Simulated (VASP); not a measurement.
# W3S in VASP: relaxation of the atoms with PBE

Aim: the relaxation of the atoms of W3S with PBE.

All numbers are computed with VASP 6.6.1; they aren't measurements. Logs are shortened: lines on timing, memory, paths and dates and some standing lists are left out, and cuts for length are marked.

## (1) The cell of the first run

The cell holds a slab with vacuum, 4 atoms: a = 2.855 Å, b = 2.855 Å, c = 19.445 Å, α = 90.00°, β = 90.00°, γ = 90.00°.

## (2) Relaxation of the atoms, PBE

Contents of INCAR:

```
PREC = Accurate
ENCUT = 450
EDIFF = 1E-7
ISMEAR = 0
SIGMA = 0.1
LREAL = F
LASPH = T
NELM = 120
ALGO = Normal
ISIF = 2
LWAVE = F
LCHARG = F
LDIPOL = T
IDIPOL = 3
DIPOL = 0.5 0.5 0.350
GGA = PE
IBRION = 2
NSW = 36
EDIFFG = -0.025
GGA_COMPAT = F
NELMIN = 4
NELMDL = -8
```

Contents of KPOINTS:

```
regular mesh
0
Gamma
  9 9 1
```

Contents of POSCAR:

```
W3S
1.0
    2.8547213223      0.0000000000      0.0000000000
    0.0000000000      2.8547213223      0.0000000000
    0.0000000000      0.0000000000     19.4446428902
W S
3 1
Selective dynamics
Direct
    0.5000000000      0.5000000000      0.2057121863  F F F
    0.0000000000      0.0000000000      0.3071173012  F F F
    0.5000000000      0.5000000000      0.4085774645  F F F
    1.0000000000      1.0000000000      0.4773611594  F F T
```

Potentials or basis: VASP PAW PBE potentials, release 64 (W_sv, S).

On the command line:

```sh
$ cat potpaw_PBE.64/W_sv/POTCAR potpaw_PBE.64/S/POTCAR > POTCAR
$ mpirun -np 1 vasp_std > vasp.out
```

OUTCAR:

```text
PREC = Accurate
   ENCUT = 450
   EDIFF = 1E-7
   ISMEAR = 0
   LREAL = F
   LASPH = T
   NELM = 120
   ISIF = 2
   GGA = PE
   IBRION = 2
   NSW = 36
   EDIFFG = -0.025
   NELMIN = 4
   NELMDL = -8

 ion  position               nearest neighbor table
   1  0.500  0.500  0.206-   2 2.82   2 2.82   2 2.82   2 2.82
   2  0.000  0.000  0.307-   1 2.82   1 2.82   1 2.82   1 2.82   3 2.82   3 2.82   3 2.82   3 2.82

   3  0.500  0.500  0.409-   4 2.42   4 2.42   4 2.42   4 2.42   2 2.82   2 2.82   2 2.82   2 2.82

   4  0.000  0.000  0.477-   3 2.42   3 2.42   3 2.42   3 2.42

  LATTYP: Found a simple tetragonal cell.
 ALAT       =     2.8547213223
 C/A-ratio  =     6.8113979247

  Lattice vectors:

 A1 = (   2.8547213223,   0.0000000000,   0.0000000000)
 A2 = (   0.0000000000,   2.8547213223,   0.0000000000)
 A3 = (   0.0000000000,   0.0000000000,  19.4446428902)

Analysis of symmetry for initial positions (statically):
=====================================================================
 Subroutine PRICEL returns:
 Original cell was already a primitive cell.

 Routine SETGRP: Setting up the symmetry group for a
 simple tetragonal supercell.

 Subroutine GETGRP returns: Found  8 space group operations
 (whereof  8 operations were pure point group operations)
 out of a pool of 16 trial point group operations.

The static configuration has the point symmetry C_4v.

Analysis of symmetry for dynamics (positions and initial velocities):
=====================================================================
 Subroutine PRICEL returns:
 Original cell was already a primitive cell.

 Routine SETGRP: Setting up the symmetry group for a
 simple tetragonal supercell.

 Subroutine GETGRP returns: Found  8 space group operations
 (whereof  8 operations were pure point group operations)
 out of a pool of 16 trial point group operations.

The dynamic configuration has the point symmetry C_4v.

Analysis of constrained symmetry for selective dynamics:
=====================================================================
 Subroutine PRICEL returns:
 Original cell was already a primitive cell.

 Routine SETGRP: Setting up the symmetry group for a
 simple tetragonal supercell.
[... 109 lines left out ...]
   PSTRESS=    0.0 pullay stress
   NELECT =      48.0000    total number of electrons
   NUPDOWN=      -1.0000    fix difference up-down
   EMIN   =  10.00;   EMAX   =-10.00  energy-range for DOS
   EFERMI =   0.00;   METHOD = LEGACY
   ISMEAR =     0;   SIGMA  =   0.10  broadening in eV -4-tet -1-fermi 0-gaus
   EFERMI_NEDOS =   21; number of points for ismear=-14 and -15
   IALGO  =     38    algorithm
   IMIX   =      4    mixing-type and parameters
     AMIX     =   0.40;   BMIX     =  1.00
     AMIX_MAG =   1.60;   BMIX_MAG =  1.00
  volume/ion in A,a.u.               =      39.62       267.34
  Fermi-wavevector in a.u.,A,eV,Ry     =   1.099460  2.077678 16.446890  1.208812
  Thomas-Fermi vector in A             =   2.235855
   LORBIT       =      0    0 simple, 1 ext, 2 COOP (PROOUT), +10 PAW based schemes
   GGA     = PE    functional components
   LHFCALC =     F    Hartree Fock is set to
   AEXX    =    0.0000 exact exchange contribution
   IVDW    =     0    specifies the selected vdW correction
   LEPSILON=     F    determine dielectric tensor
   LRPA    =     F    only Hartree local field effects (RPA)
 conjugate gradient relaxation of ions
 non-spin polarized calculation
 Gauss-broadening in eV      SIGMA  =   0.10
  energy-cutoff  :      450.00
  volume of cell :      158.46
 maximum number of plane-waves:      3459
 NGX is ok and might be reduce to    20
   NGX =  9   NGY =  9   NGZ = 67

 dipolmoment           0.000000      0.000000     -0.001170 electrons x Angstroem

--------------------------------------- Ionic step        1  -------------------------------------------

 number of electron      47.9999997 magnetization

 Free energy of the ion-electron system (eV)
  ---------------------------------------------------
  ext. energy  EPLUGINS =         0.00000000
  ---------------------------------------------------
  free energy    TOTEN  =       -40.42892747 eV

  energy without entropy =      -40.40960235  energy(sigma->0) =      -40.41926491

------------------------ aborting loop because EDIFF is reached ----------------------------------------

  FORCE on cell =-STRESS in cart. coord.  units (eV):
  Direction    XX          YY          ZZ          XY          YZ          ZX
  --------------------------------------------------------------------------------------
  -------------------------------------------------------------------------------------
  Total        1.6845637      1.6845637      4.1235523      0.0000000      0.0000000      0.0000000
  in kB       17.0321946     17.0321946     41.6921868      0.0000000      0.0000000      0.0000000
  external PRESSURE =      25.2521920 kB  Pullay stress =       0.0000000 kB
[... 63 lines left out ...]
--------------------------------------- Ionic step        3  -------------------------------------------

 number of electron      47.9999997 magnetization

 dipolmoment           0.000000      0.000000      0.016127 electrons x Angstroem

 Free energy of the ion-electron system (eV)
  ---------------------------------------------------
  ext. energy  EPLUGINS =         0.00000000
  ---------------------------------------------------
  free energy    TOTEN  =       -40.45731407 eV

  energy without entropy =      -40.43851232  energy(sigma->0) =      -40.44791319

 E-fermi :   1.3700     XC(G=0):  -6.0330

 val. band max:        1.3498863546   @ k =   0.1111   0.1111   0.0000
 cond. band min:       1.3877062121   @ k =   0.3333   0.2222   0.0000
 fundamental gap:      0.0378198576
 Fermi energy:         1.3700117163

 k-point     1 :       0.0000    0.0000    0.0000
  band No.  band energies     occupation
      1     -72.5282      2.00000
      2     -72.4703      2.00000
      3     -72.3034      2.00000
      4     -37.1223      2.00000
      5     -36.8096      2.00000
      6     -36.5327      2.00000
[... 454 lines left out ...]
     27       4.2412      0.00000
     28       5.6228      0.00000

------------------------ aborting loop because EDIFF is reached ----------------------------------------

 vacuum level on the upper side and lower side of the slab       (xc-potential included)         0.078        -0.302

  FORCE on cell =-STRESS in cart. coord.  units (eV):
  Direction    XX          YY          ZZ          XY          YZ          ZX
  --------------------------------------------------------------------------------------
  -------------------------------------------------------------------------------------
  Total        0.6674522      0.6674522      2.9413759      0.0000000     -0.0000000      0.0000000
  in kB        6.7484396      6.7484396     29.7395031      0.0000000     -0.0000000      0.0000000
  external PRESSURE =      14.4121274 kB  Pullay stress =       0.0000000 kB
[... 19 lines left out ...]
  FREE ENERGIE OF THE ION-ELECTRON SYSTEM (eV)
  ---------------------------------------------------
  free  energy   TOTEN  =       -40.4573140665 eV

  energy  without entropy=      -40.4385123173  energy(sigma->0) =      -40.44791319

 reached required accuracy - stopping structural energy minimisation

 vacuum level on the upper side and lower side of the slab         6.183         5.788
```

Run time: 2.7 min. Hardware: 1 thread of Intel Xeon Platinum 8124M at 3.00GHz (Skylake/Cascade Lake), shared host; peak memory 0.25 GiB.

Results:

```yaml
Free_energy: -40.4573 eV
Energy_gained_by_relaxing: 7.1 meV/atom
Ionic_steps: 3
Band_gap_on_the_k_mesh: zero (bands 24 and 25 overlap by 1.48 eV)
```

The path:
```
step  energy change (eV)  largest force on free atoms (eV/Å)  pressure (GPa)
   1              0.0000                              0.8375            2.53
   2             -0.0237                              0.3377            1.87
   3             -0.0284                              0.0097            1.44
```

Final structure:
```
W S
1.0
     2.85472    0.00000    0.00000
     0.00000    2.85472    0.00000
     0.00000    0.00000   19.44464
W S
3 1
Direct
  0.50000 0.50000 0.20571
  0.00000 0.00000 0.30712
  0.50000 0.50000 0.40858
  0.00000 0.00000 0.48084
```

Caveat: spin-orbit coupling is left out, which moves the levels of the heavy elements.
